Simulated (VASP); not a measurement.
# CsH (P6_3/mmc) in VASP: settings compared

CsH is run at these levels: PBE, r2SCAN; tasks: single point.

Program: VASP 6.6.1. These are calculated values, not measurements. Logs are shortened: lines on timing, memory, paths and dates and some standing lists are left out, and cuts for length are marked.

### 1 The cell of the first run

Symmetry: P6_3/mmc, No. 194, hexagonal system. The conventional cell has a = 4.368 Å, b = 4.368 Å, c = 7.849 Å, α = 90.00°, β = 90.00°, γ = 120.00°. Within 4.2 Å of Cs (site symmetry -3m) lie 6 H at 3.20 Å and 2 Cs at 3.92 Å. H (site symmetry -6m2) has 6 Cs at 3.20 Å within 4.2 Å.

### 2 Single point, PBE

Contents of INCAR:

```
SYSTEM = CsH
PREC = Accurate
ENCUT = 500
EDIFF = 1E-6
ISMEAR = 0
SIGMA = 0.01
LREAL = .FALSE.
LASPH = .TRUE.
NELM = 120
ALGO = Normal
ISIF = 2
LWAVE = .FALSE.
LCHARG = .FALSE.
GGA = PE
NBANDS = 18
GGA_COMPAT = .FALSE.
```

Contents of KPOINTS:

```
regular mesh
0
G
  6 6 4
  0 0 0
```

Contents of POSCAR:

```
CsH
1.0
    4.3682284934      0.0000000000      0.0000000000
   -2.1841142467      3.7829968448      0.0000000000
    0.0000000000      0.0000000000      7.8490599894
Cs H
2 2
Direct
    0.0000000000      0.0000000000      0.0000000000
    0.0000000000      0.0000000000      0.5000000000
    0.3333333333      0.6666666667      0.2500000000
    0.6666666667      0.3333333333      0.7500000000
```

Potentials or basis: VASP PAW PBE potentials, release 64 (Cs_sv, H).

On the command line:

```sh
$ cat potpaw_PBE.64/Cs_sv/POTCAR potpaw_PBE.64/H/POTCAR > POTCAR
$ mpirun -np 1 vasp_std > vasp.out
```

OUTCAR:

```text
SYSTEM = CsH
   PREC = Accurate
   ENCUT = 500
   EDIFF = 1E-6
   ISMEAR = 0
   LREAL = .FALSE.
   LASPH = .TRUE.
   NELM = 120
   ISIF = 2
   GGA = PE

 ion  position               nearest neighbor table
   1  0.000  0.000  0.000-
   2  0.000  0.000  0.500-
   3  0.333  0.667  0.250-
   4  0.667  0.333  0.750-

  LATTYP: Found a hexagonal cell.
 ALAT       =     4.3682284934
 C/A-ratio  =     1.7968519736

  Lattice vectors:

 A1 = (   4.3682284934,   0.0000000000,   0.0000000000)
 A2 = (  -2.1841142467,   3.7829968448,   0.0000000000)
 A3 = (   0.0000000000,   0.0000000000,   7.8490599894)

Analysis of symmetry for initial positions (statically):
=====================================================================
 Subroutine PRICEL returns:
 Original cell was already a primitive cell.

 Routine SETGRP: Setting up the symmetry group for a
 hexagonal supercell.

 Subroutine GETGRP returns: Found 24 space group operations
 (whereof 12 operations were pure point group operations)
 out of a pool of 24 trial point group operations.

The static configuration has the point symmetry D_3d.
 The point group associated with its full space group is D_6h.

Analysis of symmetry for dynamics (positions and initial velocities):
=====================================================================
 Subroutine PRICEL returns:
 Original cell was already a primitive cell.

 Routine SETGRP: Setting up the symmetry group for a
 hexagonal supercell.

 Subroutine GETGRP returns: Found 24 space group operations
 (whereof 12 operations were pure point group operations)
 out of a pool of 24 trial point group operations.

The dynamic configuration has the point symmetry D_3d.
 The point group associated with its full space group is D_6h.

 Subroutine INISYM returns: Found 24 space group operations
 (whereof 12 operations are pure point group operations),
 and found     1 'primitive' translations

----------------------------------------------------------------------------------------

                                     Primitive cell

  volume of cell :     129.7057

  direct lattice vectors                    reciprocal lattice vectors
     4.368228493  0.000000000  0.000000000     0.228925754  0.132170345  0.000000000
    -2.184114247  3.782996845  0.000000000     0.000000000  0.264340691  0.000000000
     0.000000000  0.000000000  7.849059989     0.000000000  0.000000000  0.127403791

  length of vectors
     4.368228493  4.368228493  7.849059989     0.264340691  0.264340691  0.127403791

  position of ions in fractional coordinates (direct lattice)
     0.000000000  0.000000000  0.000000000
     0.000000000  0.000000000  0.500000000
     0.333333333  0.666666667  0.250000000
     0.666666667  0.333333333  0.750000000

  ion indices of the primitive-cell ions
   primitive index   ion index
                 1           1
                 2           2
                 3           3
                 4           4

----------------------------------------------------------------------------------------

 KPOINTS: regular mesh

Automatic generation of k-mesh.
 Grid dimensions read from file:
 generate k-points for:    6    6    4

 Generating k-lattice:

  Cartesian coordinates                     Fractional coordinates (reciprocal lattice)
     0.038154292  0.022028391  0.000000000     0.166666667  0.000000000  0.000000000
     0.000000000  0.044056782  0.000000000     0.000000000  0.166666667  0.000000000
     0.000000000  0.000000000  0.031850948     0.000000000  0.000000000  0.250000000

  Length of vectors
     0.044056782  0.044056782  0.031850948

  Shift w.r.t. Gamma in fractional coordinates (k-lattice)
     0.000000000  0.000000000  0.000000000

 Subroutine IBZKPT returns following result:
 ===========================================

 Found     21 irreducible k-points:

 Following reciprocal coordinates:
            Coordinates               Weight
  0.000000  0.000000  0.000000      1.000000
  0.166667 -0.000000  0.000000      6.000000
  0.333333  0.000000  0.000000      6.000000
  0.500000 -0.000000  0.000000      3.000000
  0.166667  0.166667  0.000000      6.000000
  0.333333  0.166667  0.000000     12.000000
[... 13 lines left out ...]
  0.333333  0.166667  0.500000     12.000000
  0.333333  0.333333  0.500000      2.000000
   k-points           NKPTS =     21   k-points in BZ     NKDIM =     21   number of bands    NBANDS=     18
   number of dos      NEDOS =    301   number of ions     NIONS =      4
   total plane-waves  NPLWV =  61440
   dimension x,y,z NGX =    32 NGY =   32 NGZ =   60
   dimension x,y,z NGXF=    64 NGYF=   64 NGZF=  120
   ions per type =               2   2
   NGX,Y,Z   is equivalent  to a cutoff of  12.18, 12.18, 12.71 a.u.
   NGXF,Y,Z  is equivalent  to a cutoff of  24.36, 24.36, 25.42 a.u.
 SYSTEM =  CsH
   PREC   = accura    normal or accurate (medium, high low for compatibility)
   ISTART =      0    job   : 0-new  1-cont  2-samecut
   ICHARG =      2    charge: 1-file 2-atom 10-const
   ISPIN  =      1    spin polarized calculation?
   LNONCOLLINEAR =      F non collinear calculations
   LSORBIT =      F    spin-orbit coupling
   LASPH  =      T    aspherical Exc in radial PAW
   ENCUT  =  500.0 eV  36.75 Ry    6.06 a.u.   7.96  7.96 14.31*2*pi/ulx,y,z
   NELM   =    120;   NELMIN=  2; NELMDL= -5     # of ELM steps
   EDIFF  = 0.1E-05   stopping-criterion for ELM
   LREAL  =      F    real-space projection
   EDIFFG = 0.1E-04   stopping-criterion for IOM
   NSW    =      0    number of steps for IOM
   IBRION =     -1    ionic relax: 0-MD 1-quasi-New 2-CG
   NFREE  =      0    steps in history (QN), initial steepest desc. (CG)
   ISIF   =      2    stress and relaxation
   ISYM   =      2    0-nonsym 1-usesym 2-fastsym
   POTIM  = 0.5000    time-step for ionic-motion
   TEBEG  =    0.0;   TEEND  =   0.0 temperature during run
   PSTRESS=    0.0 pullay stress
   NELECT =      20.0000    total number of electrons
   NUPDOWN=      -1.0000    fix difference up-down
   EMIN   =  10.00;   EMAX   =-10.00  energy-range for DOS
   EFERMI =   0.00;   METHOD = LEGACY
   ISMEAR =     0;   SIGMA  =   0.01  broadening in eV -4-tet -1-fermi 0-gaus
   EFERMI_NEDOS =   21; number of points for ismear=-14 and -15
   IALGO  =     38    algorithm
   IMIX   =      4    mixing-type and parameters
     AMIX     =   0.40;   BMIX     =  1.00
     AMIX_MAG =   1.60;   BMIX_MAG =  1.00
  volume/ion in A,a.u.               =      32.43       218.82
  Fermi-wavevector in a.u.,A,eV,Ry     =   0.877873  1.658940 10.485487  0.770662
  Thomas-Fermi vector in A             =   1.997882
   LORBIT       =      0    0 simple, 1 ext, 2 COOP (PROOUT), +10 PAW based schemes
   GGA     = PE    functional components
   LHFCALC =     F    Hartree Fock is set to
   AEXX    =    0.0000 exact exchange contribution
   IVDW    =     0    specifies the selected vdW correction
   LEPSILON=     F    determine dielectric tensor
   LRPA    =     F    only Hartree local field effects (RPA)
 non-spin polarized calculation
 Gauss-broadening in eV      SIGMA  =   0.01
  energy-cutoff  :      500.00
  volume of cell :      129.71
 maximum number of plane-waves:      3342
 NGX is ok and might be reduce to    32
   NGX = 15   NGY = 15   NGZ = 29

 number of electron      19.9999997 magnetization

 Free energy of the ion-electron system (eV)
  ---------------------------------------------------
  ext. energy  EPLUGINS =         0.00000000
  ---------------------------------------------------
  free energy    TOTEN  =        -8.97379902 eV

  energy without entropy =       -8.97379902  energy(sigma->0) =       -8.97379902

 E-fermi :   0.2303     XC(G=0):  -7.2040

 val. band max:        0.1007240647   @ k =   0.5000  -0.0000   0.0000
 cond. band min:       2.3756716926   @ k =   0.5000  -0.0000   0.0000
 fundamental gap:      2.2749476280
 Fermi energy:         0.2303087381

 k-point     1 :       0.0000    0.0000    0.0000
  band No.  band energies     occupation
      1     -21.4714      2.00000
      2     -21.3547      2.00000
      3      -8.9330      2.00000
      4      -7.9359      2.00000
      5      -7.9359      2.00000
      6      -7.8096      2.00000
[... 10 lines left out ...]
     17       6.1494      0.00000
     18       6.1522      0.00000

 k-point     2 :       0.1667   -0.0000    0.0000
  band No.  band energies     occupation
      1     -21.4529      2.00000
      2     -21.3375      2.00000
      3      -8.8802      2.00000
      4      -8.1654      2.00000
      5      -7.9988      2.00000
      6      -7.9817      2.00000
[... 10 lines left out ...]
     17       5.8326      0.00000
     18       6.4348      0.00000

 k-point     3 :       0.3333    0.0000    0.0000
  band No.  band energies     occupation
      1     -21.4154      2.00000
      2     -21.3029      2.00000
      3      -8.7712      2.00000
      4      -8.5724      2.00000
      5      -8.3473      2.00000
      6      -8.0706      2.00000
[... 10 lines left out ...]
     17       6.8883      0.00000
     18       6.9408      0.00000

 k-point     4 :       0.5000   -0.0000    0.0000
  band No.  band energies     occupation
      1     -21.3964      2.00000
      2     -21.2853      2.00000
      3      -8.7656      2.00000
      4      -8.7052      2.00000
      5      -8.5093      2.00000
      6      -8.1138      2.00000
[... 312 lines left out ...]
      4      -8.3566      2.00000
      5      -8.2430      2.00000
      6      -8.2430      2.00000
[... 10 lines left out ...]
     17       6.1302      0.00000
     18       6.1302      0.00000

 k-point    20 :       0.3333    0.1667    0.5000
  band No.  band energies     occupation
      1     -21.3416      2.00000
      2     -21.3416      2.00000
      3      -8.5473      2.00000
      4      -8.5473      2.00000
      5      -8.1991      2.00000
      6      -8.1991      2.00000
[... 10 lines left out ...]
     17       6.0862      0.00000
     18       6.0862      0.00000

 k-point    21 :       0.3333    0.3333    0.5000
  band No.  band energies     occupation
      1     -21.3325      2.00000
      2     -21.3325      2.00000
      3      -8.4287      2.00000
      4      -8.4287      2.00000
      5      -8.3973      2.00000
      6      -8.3973      2.00000
[... 10 lines left out ...]
     17       5.8159      0.00000
     18       5.8159      0.00000

------------------------ aborting loop because EDIFF is reached ----------------------------------------

  FORCE on cell =-STRESS in cart. coord.  units (eV):
  Direction    XX          YY          ZZ          XY          YZ          ZX
  --------------------------------------------------------------------------------------
  -------------------------------------------------------------------------------------
  Total        0.2437952      0.2437952      0.2051537     -0.0000000      0.0000000     -0.0000000
  in kB        3.0114572      3.0114572      2.5341425     -0.0000000      0.0000000     -0.0000000
  external PRESSURE =       2.8523523 kB  Pullay stress =       0.0000000 kB

 VOLUME and BASIS-vectors are now :
 -----------------------------------------------------------------------------
  energy-cutoff  :      500.00
  volume of cell :      129.71
      direct lattice vectors                 reciprocal lattice vectors
     4.368228493  0.000000000  0.000000000     0.228925754  0.132170345  0.000000000
    -2.184114247  3.782996845  0.000000000     0.000000000  0.264340691  0.000000000
     0.000000000  0.000000000  7.849059989     0.000000000  0.000000000  0.127403791

 POSITION                                       TOTAL-FORCE (eV/Angst)
 -----------------------------------------------------------------------------------
      0.00000      0.00000      0.00000         0.000000      0.000000      0.000000
      0.00000      0.00000      3.92453         0.000000      0.000000      0.000000
     -0.00000      2.52200      1.96226        -0.000000      0.000000     -0.000000
      2.18411      1.26100      5.88679        -0.000000     -0.000000     -0.000000
 -----------------------------------------------------------------------------------
    total drift:                                0.000000     -0.000000      0.000000

  FREE ENERGIE OF THE ION-ELECTRON SYSTEM (eV)
  ---------------------------------------------------
  free  energy   TOTEN  =        -8.9737990249 eV

  energy  without entropy=       -8.9737990249  energy(sigma->0) =       -8.97379902
```

Run time: 32 s. Hardware: 1 thread of Intel Xeon 8481C, shared host; peak memory 0.24 GiB.

What came out:

```yaml
Free_energy: -8.9738 eV
Pressure: 0.3 GPa
Band_gap_on_the_k_mesh: 2.27 eV
```

Levels at points of the mesh, in eV from the valence-band top:
```
           k point  band 7  band 8  band 9  band 10  band 11  band 12  band 13  band 14
(0.00, 0.00, 0.00)   -7.91   -7.79   -1.69    -0.13     2.58     3.61     4.96     4.96
(0.50, 0.00, 0.00)   -8.07   -7.70   -1.15     0.00     2.28     3.58     3.99     4.97
(0.00, 0.00, 0.50)   -7.97   -7.97   -0.97    -0.97     3.57     3.57     5.34     5.34
(0.50, 0.00, 0.50)   -8.14   -8.14   -0.61    -0.61     2.98     2.98     5.31     5.31
```

Caveat: spin-orbit coupling is left out, which moves the levels of the heavy elements.

### 3 Single point, r2SCAN

POSCAR is that of step 2.

Contents of INCAR.step1:

```
SYSTEM = CsH
PREC     = Accurate       ! precision mode
ENCUT    = 550            ! plane-wave cutoff, eV
ISMEAR   = 0              ! smearing method
SIGMA    = 0.01           ! smearing width, eV
LREAL    = .False.        ! projectors in reciprocal space
LASPH    = .True.         ! aspherical terms in the spheres
NELM     = 120            ! most SCF steps
NBANDS   = 18             ! bands
GGA      = PE             ! functional
ALGO     = Normal         ! electronic algorithm
EDIFF    = 1E-5           ! SCF threshold, eV
LWAVE    = .True.         ! write WAVECAR
LCHARG   = .False.        ! write CHGCAR
GGA_COMPAT= .False.
```

Contents of INCAR.step2:

```
SYSTEM = CsH
PREC     = Accurate       ! precision mode
ENCUT    = 550            ! plane-wave cutoff, eV
EDIFF    = 1E-6           ! SCF threshold, eV
ISMEAR   = 0              ! smearing method
SIGMA    = 0.01           ! smearing width, eV
LREAL    = .False.        ! projectors in reciprocal space
LASPH    = .True.         ! aspherical terms in the spheres
NELM     = 120            ! most SCF steps
ALGO     = Normal         ! electronic algorithm
ISIF     = 2              ! what is computed and relaxed
LWAVE    = .False.        ! write WAVECAR
LCHARG   = .True.         ! write CHGCAR
METAGGA  = R2SCAN         ! meta-GGA
LMIXTAU  = .True.       
LELF     = .True.         ! ELF
LVHAR    = .True.       
NBANDS   = 18             ! bands
ISTART   = 1            
GGA_COMPAT= .False.
```

Contents of KPOINTS:

```
regular mesh
0
Gamma
  6 6 2
  0 0 0
```

Potentials or basis: VASP PAW PBE potentials, release 64 (Cs_sv, H).

On the command line:

```sh
$ cat potpaw_PBE.64/Cs_sv/POTCAR potpaw_PBE.64/H/POTCAR > POTCAR
$ cp INCAR.step1 INCAR
$ mpirun -np 1 vasp_std > vasp.out
$ cp INCAR.step2 INCAR
$ mpirun -np 1 vasp_std > vasp.out
```

Wall time 96 s (1 thread of Intel Xeon 8481C, shared host); peak memory 0.3 GiB.

The run converged. Its results:

| Quantity | Value |
| --- | --- |
| Free energy | -57.8774 eV |
| Pressure | 0.0 GPa |
| Band gap on the k mesh | 2.59 eV |

Levels at points of the mesh, in eV from the valence-band top:
| k point | band 6 | band 7 | band 8 | band 9 | band 10 | band 11 | band 12 | band 13 | band 14 | band 15 |
| --- | --- | --- | --- | --- | --- | --- | --- | --- | --- | --- |
| (0.00, 0.00, 0.00) | -8.18 | -8.18 | -8.05 | -1.64 | -0.14 | 3.05 | 4.03 | 5.43 | 5.43 | 6.39 |
| (0.50, 0.00, 0.00) | -8.48 | -8.34 | -7.96 | -1.14 | 0.00 | 2.59 | 4.00 | 4.49 | 5.46 | 5.76 |
| (0.00, 0.00, 0.50) | -8.24 | -8.24 | -8.24 | -0.93 | -0.93 | 3.99 | 3.99 | 5.83 | 5.83 | 5.83 |
| (0.50, 0.00, 0.50) | -8.56 | -8.41 | -8.41 | -0.61 | -0.61 | 3.31 | 3.31 | 5.80 | 5.80 | 6.50 |

Caveat: the PAW data sets were made with another functional, which shifts forces and pressure a little; spin-orbit coupling is left out, which moves the levels of the heavy elements.
